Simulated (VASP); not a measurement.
# Bi2Pd3Br (P-3m1) in VASP: single point with PBE

Aim: the single point of Bi2Pd3Br with PBE.

All numbers are computed with VASP 6.6.1; they aren't measurements. Logs are shortened: lines on timing, memory, paths and dates and some standing lists are left out, and cuts for length are marked.

### Step 1. The cell of the first run

Symmetry: P-3m1, No. 164, trigonal system. The conventional cell has a = 3.994 Å, b = 3.994 Å, c = 9.982 Å, α = 90.00°, β = 90.00°, γ = 120.00°. Bi (site symmetry 3m) has 6 Pd at 2.78 to 2.87 Å within 3.7 Å. Within 3.8 Å of Pd (site symmetry -3m) lie 6 Bi at 2.87 Å. Within 3.7 Å of Pd (site symmetry 3m) lie 3 Bi at 2.78 Å and 3 Br at 2.89 Å. Within 3.8 Å of Br (site symmetry -3m) lie 6 Pd at 2.89 Å.

The cell was generated, and may not be a known phase.

### Step 2. Single point, PBE

INCAR reads:

```
SYSTEM = Bi2Pd3Br
PREC     = Accurate       ! precision mode
ENCUT    = 500            ! plane-wave cutoff, eV
EDIFF    = 1E-6           ! SCF threshold, eV
ISMEAR   = 0              ! smearing method
SIGMA    = 0.2            ! smearing width, eV
LREAL    = .FALSE.        ! projectors in reciprocal space
LASPH    = .TRUE.         ! aspherical terms in the spheres
NELM     = 120            ! most SCF steps
ALGO     = Normal         ! electronic algorithm
ISIF     = 2              ! what is computed and relaxed
LWAVE    = .FALSE.        ! write WAVECAR
LCHARG   = .TRUE.         ! write CHGCAR
GGA      = PE             ! functional
LELF     = .TRUE.         ! ELF
LVHAR    = .TRUE.       
NBANDS   = 42             ! bands
GGA_COMPAT= .FALSE.
```

KPOINTS reads:

```
regular mesh
0
G
  5 5 2
  0 0 0
```

POSCAR reads:

```
Bi2Pd3Br
1.0
    3.9938838845      0.0000000000      0.0000000000
   -1.9969419423      3.4588049038      0.0000000000
    0.0000000000      0.0000000000      9.9817668405
Bi Pd Br
2 3 1
Direct
    0.3333333333      0.6666666667      0.6704595442
    0.6666666667      0.3333333333      0.3295404558
    0.0000000000      0.0000000000      0.5000000000
    0.3333333333      0.6666666667      0.1737512693
    0.6666666667      0.3333333333      0.8262487307
    0.0000000000      0.0000000000      0.0000000000
```

Potentials or basis: VASP PAW PBE potentials, release 64 (Bi_d, Pd, Br).

Run with:

```bash
> cat potpaw_PBE.64/Bi_d/POTCAR potpaw_PBE.64/Pd/POTCAR potpaw_PBE.64/Br/POTCAR > POTCAR
> mpirun -np 1 vasp_std > vasp.out
```

OUTCAR:

```text
SYSTEM = Bi2Pd3Br
   PREC = Accurate
   ENCUT = 500
   EDIFF = 1E-6
   ISMEAR = 0
   LREAL = .FALSE.
   LASPH = .TRUE.
   NELM = 120
   ISIF = 2
   GGA = PE

 ion  position               nearest neighbor table
   1  0.333  0.667  0.670-   5 2.78   5 2.78   5 2.78   3 2.87   3 2.87   3 2.87
   2  0.667  0.333  0.330-   4 2.78   4 2.78   4 2.78   3 2.87   3 2.87   3 2.87
   3  0.000  0.000  0.500-   1 2.87   2 2.87   2 2.87   1 2.87   2 2.87   1 2.87
   4  0.333  0.667  0.174-   2 2.78   2 2.78   2 2.78   6 2.89   6 2.89   6 2.89
   5  0.667  0.333  0.826-   1 2.78   1 2.78   1 2.78   6 2.89   6 2.89   6 2.89
   6  0.000  0.000  0.000-   4 2.89   5 2.89   5 2.89   4 2.89   5 2.89   4 2.89

  LATTYP: Found a hexagonal cell.
 ALAT       =     3.9938838845
 C/A-ratio  =     2.4992631557

  Lattice vectors:

 A1 = (   3.9938838845,   0.0000000000,   0.0000000000)
 A2 = (  -1.9969419423,   3.4588049038,   0.0000000000)
 A3 = (   0.0000000000,   0.0000000000,   9.9817668405)

Analysis of symmetry for initial positions (statically):
=====================================================================
 Subroutine PRICEL returns:
 Original cell was already a primitive cell.

 Routine SETGRP: Setting up the symmetry group for a
 hexagonal supercell.

 Subroutine GETGRP returns: Found 12 space group operations
 (whereof 12 operations were pure point group operations)
 out of a pool of 24 trial point group operations.

The static configuration has the point symmetry D_3d.

Analysis of symmetry for dynamics (positions and initial velocities):
=====================================================================
 Subroutine PRICEL returns:
 Original cell was already a primitive cell.

 Routine SETGRP: Setting up the symmetry group for a
 hexagonal supercell.

 Subroutine GETGRP returns: Found 12 space group operations
 (whereof 12 operations were pure point group operations)
 out of a pool of 24 trial point group operations.

The dynamic configuration has the point symmetry D_3d.

 Subroutine INISYM returns: Found 12 space group operations
 (whereof 12 operations are pure point group operations),
 and found     1 'primitive' translations

----------------------------------------------------------------------------------------

                                     Primitive cell

  volume of cell :     137.8888

  direct lattice vectors                    reciprocal lattice vectors
     3.993883885  0.000000000  0.000000000     0.250382843  0.144558602  0.000000000
    -1.996941942  3.458804904  0.000000000     0.000000000  0.289117203  0.000000000
     0.000000000  0.000000000  9.981766841     0.000000000  0.000000000  0.100182665

  length of vectors
     3.993883885  3.993883885  9.981766841     0.289117203  0.289117203  0.100182665

  position of ions in fractional coordinates (direct lattice)
     0.333333333  0.666666667  0.670459544
     0.666666667  0.333333333  0.329540456
     0.000000000  0.000000000  0.500000000
     0.333333333  0.666666667  0.173751269
     0.666666667  0.333333333  0.826248731
     0.000000000  0.000000000  0.000000000

  ion indices of the primitive-cell ions
   primitive index   ion index
                 1           1
                 2           2
                 3           3
                 4           4
                 5           5
                 6           6

----------------------------------------------------------------------------------------

 KPOINTS: regular mesh

Automatic generation of k-mesh.
 Grid dimensions read from file:
 generate k-points for:    5    5    2

 Generating k-lattice:

  Cartesian coordinates                     Fractional coordinates (reciprocal lattice)
     0.050076569  0.028911720  0.000000000     0.200000000  0.000000000  0.000000000
     0.000000000  0.057823441  0.000000000     0.000000000  0.200000000  0.000000000
     0.000000000  0.000000000  0.050091332     0.000000000  0.000000000  0.500000000

  Length of vectors
     0.057823441  0.057823441  0.050091332

  Shift w.r.t. Gamma in fractional coordinates (k-lattice)
     0.000000000  0.000000000  0.000000000

 Subroutine IBZKPT returns following result:
 ===========================================

 Found     10 irreducible k-points:

 Following reciprocal coordinates:
            Coordinates               Weight
  0.000000  0.000000  0.000000      1.000000
  0.200000 -0.000000  0.000000      6.000000
  0.400000 -0.000000  0.000000      6.000000
  0.200000  0.200000  0.000000      6.000000
  0.400000  0.200000  0.000000      6.000000
  0.000000  0.000000  0.500000      1.000000
  0.200000 -0.000000  0.500000      6.000000
  0.400000 -0.000000  0.500000      6.000000
  0.200000  0.200000  0.500000      6.000000
  0.400000  0.200000  0.500000      6.000000
   k-points           NKPTS =     10   k-points in BZ     NKDIM =     10   number of bands    NBANDS=     42
   number of dos      NEDOS =    301   number of ions     NIONS =      6
   total plane-waves  NPLWV =  72000
   dimension x,y,z NGX =    30 NGY =   30 NGZ =   80
   dimension x,y,z NGXF=    60 NGYF=   60 NGZF=  160
   ions per type =               2   3   1
   NGX,Y,Z   is equivalent  to a cutoff of  12.49, 12.49, 13.32 a.u.
   NGXF,Y,Z  is equivalent  to a cutoff of  24.98, 24.98, 26.65 a.u.
 SYSTEM =  Bi2Pd3Br
   PREC   = accura    normal or accurate (medium, high low for compatibility)
   ISTART =      0    job   : 0-new  1-cont  2-samecut
   ICHARG =      2    charge: 1-file 2-atom 10-const
   ISPIN  =      1    spin polarized calculation?
   LNONCOLLINEAR =      F non collinear calculations
   LSORBIT =      F    spin-orbit coupling
   LASPH  =      T    aspherical Exc in radial PAW
   ENCUT  =  500.0 eV  36.75 Ry    6.06 a.u.   7.28  7.28 18.20*2*pi/ulx,y,z
   NELM   =    120;   NELMIN=  2; NELMDL= -5     # of ELM steps
   EDIFF  = 0.1E-05   stopping-criterion for ELM
   LREAL  =      F    real-space projection
   EDIFFG = 0.1E-04   stopping-criterion for IOM
   NSW    =      0    number of steps for IOM
   IBRION =     -1    ionic relax: 0-MD 1-quasi-New 2-CG
   NFREE  =      0    steps in history (QN), initial steepest desc. (CG)
   ISIF   =      2    stress and relaxation
   ISYM   =      2    0-nonsym 1-usesym 2-fastsym
   POTIM  = 0.5000    time-step for ionic-motion
   TEBEG  =    0.0;   TEEND  =   0.0 temperature during run
   PSTRESS=    0.0 pullay stress
   NELECT =      67.0000    total number of electrons
   NUPDOWN=      -1.0000    fix difference up-down
   EMIN   =  10.00;   EMAX   =-10.00  energy-range for DOS
   EFERMI =   0.00;   METHOD = LEGACY
   ISMEAR =     0;   SIGMA  =   0.20  broadening in eV -4-tet -1-fermi 0-gaus
   EFERMI_NEDOS =   21; number of points for ismear=-14 and -15
   IALGO  =     38    algorithm
   IMIX   =      4    mixing-type and parameters
     AMIX     =   0.40;   BMIX     =  1.00
     AMIX_MAG =   1.60;   BMIX_MAG =  1.00
  volume/ion in A,a.u.               =      22.98       155.09
  Fermi-wavevector in a.u.,A,eV,Ry     =   1.287034  2.432142 22.537470  1.656457
  Thomas-Fermi vector in A             =   2.419073
   LORBIT       =      0    0 simple, 1 ext, 2 COOP (PROOUT), +10 PAW based schemes
   GGA     = PE    functional components
   LHFCALC =     F    Hartree Fock is set to
   AEXX    =    0.0000 exact exchange contribution
   IVDW    =     0    specifies the selected vdW correction
   LEPSILON=     F    determine dielectric tensor
   LRPA    =     F    only Hartree local field effects (RPA)
 non-spin polarized calculation
 Gauss-broadening in eV      SIGMA  =   0.20
  energy-cutoff  :      500.00
  volume of cell :      137.89
 maximum number of plane-waves:      3564
 NGX is ok and might be reduce to    30

 number of electron      66.9999996 magnetization

 Free energy of the ion-electron system (eV)
  ---------------------------------------------------
  ext. energy  EPLUGINS =         0.00000000
  ---------------------------------------------------
  free energy    TOTEN  =       -25.84039212 eV

  energy without entropy =      -25.76626980  energy(sigma->0) =      -25.80333096

 E-fermi :   6.9967     XC(G=0): -10.7848

 val. band max:        6.9603346114   @ k =   0.2000  -0.0000   0.0000
 cond. band min:       7.0054140082   @ k =   0.4000  -0.0000   0.0000
 fundamental gap:      0.0450793968
 Fermi energy:         6.9966914236

 k-point     1 :       0.0000    0.0000    0.0000
  band No.  band energies     occupation
      1     -15.6783      2.00000
      2     -15.6783      2.00000
      3     -15.6737      2.00000
      4     -15.6737      2.00000
      5     -15.6443      2.00000
      6     -15.6418      2.00000
[... 34 lines left out ...]
     41      14.4680      0.00000
     42      14.4756      0.00000

 k-point     2 :       0.2000   -0.0000    0.0000
  band No.  band energies     occupation
      1     -15.6777      2.00000
      2     -15.6768      2.00000
      3     -15.6712      2.00000
      4     -15.6657      2.00000
      5     -15.6476      2.00000
      6     -15.6369      2.00000
[... 34 lines left out ...]
     41      13.6269      0.00000
     42      14.6438      0.00000

 k-point     3 :       0.4000   -0.0000    0.0000
  band No.  band energies     occupation
      1     -15.6850      2.00000
      2     -15.6766      2.00000
      3     -15.6632      2.00000
      4     -15.6599      2.00000
      5     -15.6557      2.00000
      6     -15.6412      2.00000
[... 34 lines left out ...]
     41      12.6817      0.00000
     42      13.9052      0.00000

 k-point     4 :       0.2000    0.2000    0.0000
  band No.  band energies     occupation
      1     -15.6794      2.00000
      2     -15.6717      2.00000
      3     -15.6681      2.00000
      4     -15.6618      2.00000
      5     -15.6445      2.00000
      6     -15.6418      2.00000
[... 214 lines left out ...]
     41      13.5385      0.00000
     42      13.7455      0.00000

 k-point     9 :       0.2000    0.2000    0.5000
  band No.  band energies     occupation
      1     -15.6794      2.00000
      2     -15.6717      2.00000
      3     -15.6681      2.00000
      4     -15.6618      2.00000
      5     -15.6445      2.00000
      6     -15.6418      2.00000
[... 34 lines left out ...]
     41      13.5173      0.00000
     42      13.9289      0.00000

 k-point    10 :       0.4000    0.2000    0.5000
  band No.  band energies     occupation
      1     -15.6805      2.00000
      2     -15.6711      2.00000
      3     -15.6655      2.00000
      4     -15.6604      2.00000
      5     -15.6466      2.00000
      6     -15.6350      2.00000
[... 34 lines left out ...]
     41      12.6678      0.00000
     42      13.8846      0.00000

------------------------ aborting loop because EDIFF is reached ----------------------------------------

  FORCE on cell =-STRESS in cart. coord.  units (eV):
  Direction    XX          YY          ZZ          XY          YZ          ZX
  --------------------------------------------------------------------------------------
  -------------------------------------------------------------------------------------
  Total       -0.2216490     -0.2216490      0.5911660      0.0000000      0.0000000     -0.0000000
  in kB       -2.5754158     -2.5754158      6.8689616      0.0000000      0.0000000     -0.0000000
  external PRESSURE =       0.5727100 kB  Pullay stress =       0.0000000 kB

 VOLUME and BASIS-vectors are now :
 -----------------------------------------------------------------------------
  energy-cutoff  :      500.00
  volume of cell :      137.89
      direct lattice vectors                 reciprocal lattice vectors
     3.993883885  0.000000000  0.000000000     0.250382843  0.144558602  0.000000000
    -1.996941942  3.458804904  0.000000000     0.000000000  0.289117203  0.000000000
     0.000000000  0.000000000  9.981766841     0.000000000  0.000000000  0.100182665

 POSITION                                       TOTAL-FORCE (eV/Angst)
 -----------------------------------------------------------------------------------
     -0.00000      2.30587      6.69237        -0.000000     -0.000000     -0.029295
      1.99694      1.15293      3.28940        -0.000000      0.000000      0.029295
      0.00000      0.00000      4.99088         0.000000      0.000000      0.000000
     -0.00000      2.30587      1.73434        -0.000000     -0.000000     -0.043556
      1.99694      1.15293      8.24742         0.000000      0.000000      0.043556
      0.00000      0.00000      0.00000         0.000000      0.000000      0.000000
 -----------------------------------------------------------------------------------
    total drift:                               -0.000000      0.000000     -0.000000

  FREE ENERGIE OF THE ION-ELECTRON SYSTEM (eV)
  ---------------------------------------------------
  free  energy   TOTEN  =       -25.8403921167 eV

  energy  without entropy=      -25.7662697965  energy(sigma->0) =      -25.80333096
```

Run time: 88 s. Hardware: 1 thread of Intel Xeon (Emerald Rapids), shared host; peak memory 0.27 GiB.

Results:

* Free energy: -25.8404 eV
* Pressure: 0.1 GPa
* Largest force: 0.044 eV/Å
* Band gap on the k mesh: zero (an odd number of electrons rules out a gap without spin polarisation)

Forces on the atoms (eV/Å):
```
Bi   0.000  0.000 -0.029
Bi   0.000  0.000  0.029
Pd   0.000  0.000  0.000
Pd   0.000  0.000 -0.044
Pd   0.000  0.000  0.044
Br   0.000  0.000  0.000
```

Stress tensor (GPa, compression positive):
```
-0.26  0.00  0.00
 0.00 -0.26  0.00
 0.00  0.00  0.69
```

Caveat: the k points lie up to 0.36 Å⁻¹ apart, too coarse for converged energies and pressures of a metal; spin-orbit coupling is left out, which moves the levels of the heavy elements.

The gap in the log of VASP goes by the Fermi energy; the results here count the filled bands.